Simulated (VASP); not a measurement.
# YPt2 (Fd-3m) in VASP: further runs

Runs on YPt2. Level: LDA. Tasks: single point, relaxation of cell and atoms.

All numbers are computed with VASP 6.6.1; they aren't measurements. Logs are shortened: lines on timing, memory, paths and dates and some standing lists are left out, and cuts for length are marked.

## (1) The cell of the first run

The structure is cubic, space group Fd-3m (No. 227). The conventional cell has a = 7.540 Å, b = 7.540 Å, c = 7.540 Å, α = 90.00°, β = 90.00°, γ = 90.00°. Y (site symmetry -43m) has 12 Pt at 3.13 Å and 4 Y at 3.26 Å within 4.1 Å. Pt (site symmetry -3m) has 6 Pt at 2.67 Å and 6 Y at 3.13 Å within 3.5 Å.

## (2) Single point, LDA

INCAR reads:

```
PREC     = Accurate       # precision mode
ENCUT    = 520            # plane-wave cutoff, eV
EDIFF    = 1E-6           # SCF threshold, eV
ISMEAR   = 0              # smearing method
SIGMA    = 0.1            # smearing width, eV
LREAL    = F              # projectors in reciprocal space
LASPH    = T              # aspherical terms in the spheres
NELM     = 100            # most SCF steps
ALGO     = Normal         # electronic algorithm
ISIF     = 2              # what is computed and relaxed
LWAVE    = F              # write WAVECAR
LCHARG   = F              # write CHGCAR
NBANDS   = 40             # bands
```

KPOINTS reads:

```
Automatic mesh
0
Gamma
  8 8 8
```

POSCAR reads:

```
YPt2
1.0
    0.0000000000      3.7698794909      3.7698794909
    3.7698794909      0.0000000000      3.7698794909
    3.7698794909      3.7698794909      0.0000000000
Y Pt
2 4
Direct
    0.0000000000      0.0000000000      0.0000000000
    0.2500000000      0.2500000000      0.2500000000
    0.6250000000      0.6250000000      0.6250000000
    0.1250000000      0.6250000000      0.6250000000
    0.6250000000      0.6250000000      0.1250000000
    0.6250000000      0.1250000000      0.6250000000
```

Potentials or basis: VASP PAW LDA potentials, release 64 (Y_sv, Pt).

On the command line:

```sh
$ cat potpaw_LDA.64/Y_sv/POTCAR potpaw_LDA.64/Pt/POTCAR > POTCAR
$ mpirun -np 1 vasp_std > vasp.out
```

OUTCAR:

```text
PREC = Accurate
   ENCUT = 520
   EDIFF = 1E-6
   ISMEAR = 0
   LREAL = F
   LASPH = T
   NELM = 100
   ISIF = 2

 ion  position               nearest neighbor table
   1  0.000  0.000  0.000-   5 3.13   6 3.13   4 3.13   5 3.13   4 3.13   6 3.13   3 3.13   3 3.13
                             3 3.13   4 3.13   5 3.13   6 3.13   2 3.26   2 3.26   2 3.26   2 3.26
   2  0.250  0.250  0.250-   4 3.13   6 3.13   4 3.13   5 3.13   5 3.13   6 3.13   3 3.13   6 3.13
                             3 3.13   3 3.13   4 3.13   5 3.13   1 3.26   1 3.26   1 3.26   1 3.26
   3  0.625  0.625  0.625-   4 2.67   5 2.67   6 2.67   5 2.67   6 2.67   4 2.67   1 3.13   2 3.13
                             1 3.13   2 3.13   1 3.13   2 3.13
   4  0.125  0.625  0.625-   3 2.67   5 2.67   6 2.67   3 2.67   5 2.67   6 2.67   2 3.13   1 3.13
                             2 3.13   1 3.13   1 3.13   2 3.13
   5  0.625  0.625  0.125-   3 2.67   3 2.67   4 2.67   6 2.67   6 2.67   4 2.67   1 3.13   2 3.13
                             1 3.13   2 3.13   1 3.13   2 3.13
   6  0.625  0.125  0.625-   3 2.67   5 2.67   3 2.67   4 2.67   5 2.67   4 2.67   1 3.13   2 3.13
                             1 3.13   2 3.13   1 3.13   2 3.13

  LATTYP: Found a face centered cubic cell.
 ALAT       =     7.5397589818

  Lattice vectors:

 A1 = (   0.0000000000,   3.7698794909,   3.7698794909)
 A2 = (   3.7698794909,   0.0000000000,   3.7698794909)
 A3 = (   3.7698794909,   3.7698794909,   0.0000000000)

Analysis of symmetry for initial positions (statically):
=====================================================================
 Subroutine PRICEL returns:
 Original cell was already a primitive cell.

 Routine SETGRP: Setting up the symmetry group for a
 face centered cubic supercell.

 Subroutine GETGRP returns: Found 48 space group operations
 (whereof 24 operations were pure point group operations)
 out of a pool of 48 trial point group operations.

The static configuration has the point symmetry T_d .
 The point group associated with its full space group is O_h .

Analysis of symmetry for dynamics (positions and initial velocities):
=====================================================================
 Subroutine PRICEL returns:
 Original cell was already a primitive cell.

 Routine SETGRP: Setting up the symmetry group for a
 face centered cubic supercell.

 Subroutine GETGRP returns: Found 48 space group operations
 (whereof 24 operations were pure point group operations)
 out of a pool of 48 trial point group operations.

The dynamic configuration has the point symmetry T_d .
 The point group associated with its full space group is O_h .

 Subroutine INISYM returns: Found 48 space group operations
 (whereof 24 operations are pure point group operations),
 and found     1 'primitive' translations

----------------------------------------------------------------------------------------

                                     Primitive cell

  volume of cell :     107.1550

  direct lattice vectors                    reciprocal lattice vectors
     0.000000000  3.769879491  3.769879491    -0.132630234  0.132630234  0.132630234
     3.769879491  0.000000000  3.769879491     0.132630234 -0.132630234  0.132630234
     3.769879491  3.769879491  0.000000000     0.132630234  0.132630234 -0.132630234

  length of vectors
     5.331414705  5.331414705  5.331414705     0.229722304  0.229722304  0.229722304

  position of ions in fractional coordinates (direct lattice)
     0.000000000  0.000000000  0.000000000
     0.250000000  0.250000000  0.250000000
     0.625000000  0.625000000  0.625000000
     0.125000000  0.625000000  0.625000000
     0.625000000  0.625000000  0.125000000
     0.625000000  0.125000000  0.625000000

  ion indices of the primitive-cell ions
   primitive index   ion index
                 1           1
                 2           2
                 3           3
                 4           4
                 5           5
                 6           6

----------------------------------------------------------------------------------------

 KPOINTS: Automatic mesh

Automatic generation of k-mesh.
 Grid dimensions read from file:
 generate k-points for:    8    8    8

 Generating k-lattice:

  Cartesian coordinates                     Fractional coordinates (reciprocal lattice)
    -0.016578779  0.016578779  0.016578779     0.125000000  0.000000000  0.000000000
     0.016578779 -0.016578779  0.016578779     0.000000000  0.125000000  0.000000000
     0.016578779  0.016578779 -0.016578779     0.000000000  0.000000000  0.125000000

  Length of vectors
     0.028715288  0.028715288  0.028715288

  Shift w.r.t. Gamma in fractional coordinates (k-lattice)
     0.000000000  0.000000000  0.000000000

 Subroutine IBZKPT returns following result:
 ===========================================

 Found     29 irreducible k-points:

 Following reciprocal coordinates:
            Coordinates               Weight
  0.000000  0.000000  0.000000      1.000000
  0.125000  0.000000  0.000000      8.000000
  0.250000  0.000000  0.000000      8.000000
  0.375000  0.000000  0.000000      8.000000
  0.500000  0.000000  0.000000      4.000000
  0.125000  0.125000  0.000000      6.000000
[... 16 lines left out ...]
  0.500000  0.250000  0.125000     48.000000
 -0.375000  0.250000  0.125000     24.000000
 [... further k-points ...]
   k-points           NKPTS =     29   k-points in BZ     NKDIM =     29   number of bands    NBANDS=     40
   number of dos      NEDOS =    301   number of ions     NIONS =      6
   total plane-waves  NPLWV =  64000
   dimension x,y,z NGX =    40 NGY =   40 NGZ =   40
   dimension x,y,z NGXF=    80 NGYF=   80 NGZF=   80
   ions per type =               2   4
   NGX,Y,Z   is equivalent  to a cutoff of  12.47, 12.47, 12.47 a.u.
   NGXF,Y,Z  is equivalent  to a cutoff of  24.95, 24.95, 24.95 a.u.
 SYSTEM =  unknown system
   PREC   = accura    normal or accurate (medium, high low for compatibility)
   ISTART =      0    job   : 0-new  1-cont  2-samecut
   ICHARG =      2    charge: 1-file 2-atom 10-const
   ISPIN  =      1    spin polarized calculation?
   LNONCOLLINEAR =      F non collinear calculations
   LSORBIT =      F    spin-orbit coupling
   LASPH  =      T    aspherical Exc in radial PAW
   ENCUT  =  520.0 eV  38.22 Ry    6.18 a.u.   9.91  9.91  9.91*2*pi/ulx,y,z
   NELM   =    100;   NELMIN=  2; NELMDL= -5     # of ELM steps
   EDIFF  = 0.1E-05   stopping-criterion for ELM
   LREAL  =      F    real-space projection
   EDIFFG = 0.1E-04   stopping-criterion for IOM
   NSW    =      0    number of steps for IOM
   IBRION =     -1    ionic relax: 0-MD 1-quasi-New 2-CG
   NFREE  =      0    steps in history (QN), initial steepest desc. (CG)
   ISIF   =      2    stress and relaxation
   ISYM   =      2    0-nonsym 1-usesym 2-fastsym
   POTIM  = 0.5000    time-step for ionic-motion
   TEBEG  =    0.0;   TEEND  =   0.0 temperature during run
   PSTRESS=    0.0 pullay stress
   NELECT =      62.0000    total number of electrons
   NUPDOWN=      -1.0000    fix difference up-down
   EMIN   =  10.00;   EMAX   =-10.00  energy-range for DOS
   EFERMI =   0.00;   METHOD = LEGACY
   ISMEAR =     0;   SIGMA  =   0.10  broadening in eV -4-tet -1-fermi 0-gaus
   EFERMI_NEDOS =   21; number of points for ismear=-14 and -15
   IALGO  =     38    algorithm
   IMIX   =      4    mixing-type and parameters
     AMIX     =   0.40;   BMIX     =  1.00
     AMIX_MAG =   1.60;   BMIX_MAG =  1.00
  volume/ion in A,a.u.               =      17.86       120.52
  Fermi-wavevector in a.u.,A,eV,Ry     =   1.364168  2.577904 25.319829  1.860955
  Thomas-Fermi vector in A             =   2.490508
   LORBIT       =      0    0 simple, 1 ext, 2 COOP (PROOUT), +10 PAW based schemes
   GGA     = CA    functional components
   LHFCALC =     F    Hartree Fock is set to
   AEXX    =    0.0000 exact exchange contribution
   IVDW    =     0    specifies the selected vdW correction
   LEPSILON=     F    determine dielectric tensor
   LRPA    =     F    only Hartree local field effects (RPA)
 non-spin polarized calculation
 Gauss-broadening in eV      SIGMA  =   0.10
  energy-cutoff  :      520.00
  volume of cell :      107.15
 maximum number of plane-waves:      2894
   NGX = 19   NGY = 19   NGZ = 19

 number of electron      62.0000007 magnetization

 Free energy of the ion-electron system (eV)
  ---------------------------------------------------
  ext. energy  EPLUGINS =         0.00000000
  ---------------------------------------------------
  free energy    TOTEN  =       -50.67317760 eV

  energy without entropy =      -50.65676076  energy(sigma->0) =      -50.66496918

 E-fermi :   8.6273     XC(G=0): -12.5323

 val. band max:        8.6202048906   @ k =   0.1250   0.0000   0.0000
 cond. band min:       8.6336928189   @ k =   0.2500   0.2500   0.0000
 fundamental gap:      0.0134879283
 Fermi energy:         8.6273221064

 k-point     1 :       0.0000    0.0000    0.0000
  band No.  band energies     occupation
      1     -33.8671      2.00000
      2     -33.7271      2.00000
      3     -14.1787      2.00000
      4     -14.1787      2.00000
      5     -14.1787      2.00000
      6     -13.7990      2.00000
[... 32 lines left out ...]
     39      13.7280      0.00000
     40      13.7280      0.00000

 k-point     2 :       0.1250    0.0000    0.0000
  band No.  band energies     occupation
      1     -33.8630      2.00000
      2     -33.7311      2.00000
      3     -14.1837      2.00000
      4     -14.1837      2.00000
      5     -14.1754      2.00000
      6     -13.8059      2.00000
[... 32 lines left out ...]
     39      13.5987      0.00000
     40      13.5987      0.00000

 k-point     3 :       0.2500    0.0000    0.0000
  band No.  band energies     occupation
      1     -33.8521      2.00000
      2     -33.7419      2.00000
      3     -14.1951      2.00000
      4     -14.1951      2.00000
      5     -14.1749      2.00000
      6     -13.8142      2.00000
[... 853 lines left out ...]
  band No.  band energies     occupation
      1     -33.8288      2.00000
      2     -33.7649      2.00000
      3     -14.2572      2.00000
      4     -14.2233      2.00000
      5     -14.1028      2.00000
      6     -13.8817      2.00000
[... 32 lines left out ...]
     39      12.5167      0.00000
     40      13.3054      0.00000

 k-point    24 :      -0.3750    0.2500    0.1250
  band No.  band energies     occupation
      1     -33.8211      2.00000
      2     -33.7725      2.00000
      3     -14.2667      2.00000
      4     -14.2283      2.00000
      5     -14.0968      2.00000
      6     -13.8865      2.00000
[... 32 lines left out ...]
     39      12.6279      0.00000
     40      13.2966      0.00000

 [... further k-points ...]
[... 5 lines left out ...]
  --------------------------------------------------------------------------------------
  -------------------------------------------------------------------------------------
  Total        0.2517729      0.2517729      0.2517729     -0.0000000     -0.0000000     -0.0000000
  in kB        3.7644987      3.7644987      3.7644987     -0.0000000     -0.0000000     -0.0000000
  external PRESSURE =       3.7644987 kB  Pullay stress =       0.0000000 kB

 VOLUME and BASIS-vectors are now :
 -----------------------------------------------------------------------------
  energy-cutoff  :      520.00
  volume of cell :      107.15
      direct lattice vectors                 reciprocal lattice vectors
     0.000000000  3.769879491  3.769879491    -0.132630234  0.132630234  0.132630234
     3.769879491  0.000000000  3.769879491     0.132630234 -0.132630234  0.132630234
     3.769879491  3.769879491  0.000000000     0.132630234  0.132630234 -0.132630234

 POSITION                                       TOTAL-FORCE (eV/Angst)
 -----------------------------------------------------------------------------------
      0.00000      0.00000      0.00000         0.000000      0.000000      0.000000
      1.88494      1.88494      1.88494        -0.000000     -0.000000     -0.000000
      4.71235      4.71235      4.71235         0.000000      0.000000      0.000000
      4.71235      2.82741      2.82741         0.000000      0.000000      0.000000
      2.82741      2.82741      4.71235         0.000000      0.000000      0.000000
      2.82741      4.71235      2.82741         0.000000      0.000000      0.000000
 -----------------------------------------------------------------------------------
    total drift:                                0.000000      0.000000      0.000000

  FREE ENERGIE OF THE ION-ELECTRON SYSTEM (eV)
  ---------------------------------------------------
  free  energy   TOTEN  =       -50.6731775978 eV

  energy  without entropy=      -50.6567607585  energy(sigma->0) =      -50.66496918
```

It took 78 s on 1 thread of AMD EPYC 9R45 (Zen 5), shared host; peak memory 0.24 GiB.

Results:

| Item | Value |
| --- | --- |
| Free energy | -50.6732 eV |
| Pressure | 0.4 GPa |
| Band gap on the k mesh | zero (bands 31 and 32 overlap by 0.75 eV) |

Caveat: spin-orbit coupling is left out, which moves the levels of the heavy elements.

## (3) Relaxation of cell and atoms, LDA

This run uses another cell than the first one, of 18.12 Å³/atom.

INCAR reads:

```
SYSTEM = YPt2
  PREC = Accurate
  ENCUT = 600
  EDIFF = 1E-6
  ISMEAR = 0
  SIGMA = 0.1
  LREAL = .False.
  LASPH = .True.
  NELM = 100
  ALGO = Normal
  ISIF = 3
  LWAVE = .False.
  LCHARG = .False.
  GGA = CA
  IBRION = 2
  NSW = 100
  EDIFFG = -0.002
```

KPOINTS reads:

```
regular mesh
0
Gamma
  8 8 8
  0 0 0
```

POSCAR, as its differences from that of step 2:

```diff
@@ -2,5 +2,5 @@
 1.0
-    0.0000000000      3.7698794909      3.7698794909
-    3.7698794909      0.0000000000      3.7698794909
-    3.7698794909      3.7698794909      0.0000000000
+    0.0000000000      3.7880000000      3.7880000000
+    3.7880000000      0.0000000000      3.7880000000
+    3.7880000000      3.7880000000      0.0000000000
 Y Pt
```

Potentials or basis: VASP PAW LDA potentials, release 64 (Y_sv, Pt).

On the command line:

```sh
$ cat potpaw_LDA.64/Y_sv/POTCAR potpaw_LDA.64/Pt/POTCAR > POTCAR
$ mpirun -np 1 vasp_std > vasp.out
```

Run time: 6.2 min. Hardware: 1 thread of AMD EPYC 9R45 (Zen 5), shared host; peak memory 0.32 GiB.

The run converged. Its results:

```
Free energy                           : -50.6737 eV
Relaxed volume                        : 17.90 Å³/atom
Relaxed cell                          : a = 5.335 Å, b = 5.335 Å, c = 5.335 Å, α = 60.00°, β = 60.00°, γ = 60.00°
Space group after relaxing (to 0.1 Å) : Fd-3m (No. 227)
Energy gained by relaxing             : 1.6 meV/atom
Ionic steps                           : 4
Pressure after relaxing               : 0.0 GPa
Band gap on the k mesh                : zero (bands 31 and 32 overlap by 0.75 eV)
```

The path:
| step | energy change (eV) | largest force (eV/Å) | pressure (GPa) | volume (Å³) |
| --- | --- | --- | --- | --- |
| 1 | 0.0000 | 0.0000 | -2.32 | 108.71 |
| 2 | 0.0356 | 0.0000 | 5.41 | 104.64 |
| 3 | -0.0097 | 0.0000 | -0.03 | 107.40 |
| 4 | -0.0097 | 0.0000 | 0.01 | 107.37 |

Final structure:
```yaml
crystal:
  lattice:
    - [0.00000, 3.77244, 3.77244]
    - [3.77244, 0.00000, 3.77244]
    - [3.77244, 3.77244, 0.00000]
  atoms:
    - { symbol: Y, position: [0.00000, 0.00000, 0.00000] }
    - { symbol: Y, position: [0.25000, 0.25000, 0.25000] }
    - { symbol: Pt, position: [0.62500, 0.62500, 0.62500] }
    - { symbol: Pt, position: [0.12500, 0.62500, 0.62500] }
    - { symbol: Pt, position: [0.62500, 0.62500, 0.12500] }
    - { symbol: Pt, position: [0.62500, 0.12500, 0.62500] }
```

Levels at points of the mesh, in eV from the Fermi level:
```csv
k point,band 27,band 28,band 29,band 30,band 31,band 32,band 33,band 34,band 35,band 36
"(0.00, 0.00, 0.00)",-1.12,-1.12,-0.40,-0.40,-0.40,0.60,0.64,0.64,0.64,1.99
"(0.50, 0.00, 0.00)",-2.00,-1.56,-1.56,0.51,0.56,0.56,0.64,1.13,1.13,1.95
"(0.50, 0.50, 0.00)",-1.83,-1.83,-1.75,-1.75,-0.16,-0.16,1.77,1.77,2.41,2.41
```

Caveat: spin-orbit coupling is left out, which moves the levels of the heavy elements. Zero-point motion and thermal expansion aren't in these numbers.

## (4) Single point, LDA

This run uses another cell than the first one, of 18.12 Å³/atom.

INCAR reads:

```
PREC = Accurate
ENCUT = 520
EDIFF = 1E-6
ISMEAR = 0
SIGMA = 0.1
LREAL = False
LASPH = True
NELM = 100
ALGO = Normal
ISIF = 2
LWAVE = False
LCHARG = False
NBANDS = 40
```

KPOINTS reads:

```
Automatic mesh
0
Gamma
  4 4 4
```

POSCAR is that of step 3.

On the command line:

```sh
$ cat potpaw_LDA.64/Y_sv/POTCAR potpaw_LDA.64/Pt/POTCAR > POTCAR
$ mpirun -np 1 vasp_std > vasp.out
```

Run time: 24 s. Hardware: 1 thread of AMD EPYC 9R45 (Zen 5), shared host; peak memory 0.18 GiB.

The run converged. Its results:

```
Free energy            : -50.7409 eV
Pressure               : -2.3 GPa
Band gap on the k mesh : zero (bands 31 and 32 overlap by 0.73 eV)
```

Levels at points of the mesh, in eV from the Fermi level:
| k point | band 29 | band 30 | band 31 | band 32 | band 33 | band 34 |
| --- | --- | --- | --- | --- | --- | --- |
| (0.00, 0.00, 0.00) | -0.44 | -0.44 | -0.44 | 0.56 | 0.56 | 0.56 |
| (0.50, 0.00, 0.00) | -1.59 | 0.46 | 0.52 | 0.52 | 0.56 | 1.06 |
| (0.50, 0.50, 0.00) | -1.77 | -1.77 | -0.22 | -0.22 | 1.71 | 1.71 |

Caveat: spin-orbit coupling is left out, which moves the levels of the heavy elements.

## (5) Summary

```tsv
task	cell	k mesh	cutoff (eV)	gap on the mesh (eV)	pressure (GPa)
single point	a = 5.331 Å, angles 60.0°, 6 atoms	8 × 8 × 8	520	none	0.4
relaxation of cell and atoms	relaxed from a = 5.357 Å, angles 60.0°, 6 atoms	8 × 8 × 8	600	none	0.0
single point	a = 5.357 Å, angles 60.0°, 6 atoms	4 × 4 × 4	520	none	-2.3
```

Alike in all rows: level LDA; potentials or basis VASP PAW LDA potentials, release 64 (Y_sv, Pt); no spin polarisation; smearing gaussian 0.1 eV.

Caveats: spin-orbit coupling is left out, which moves the levels of the heavy elements.

Total energies depend on the potentials used, so only differences within one code and one set of settings carry meaning.

The gap in the log of VASP goes by the Fermi energy; the results here count the filled bands.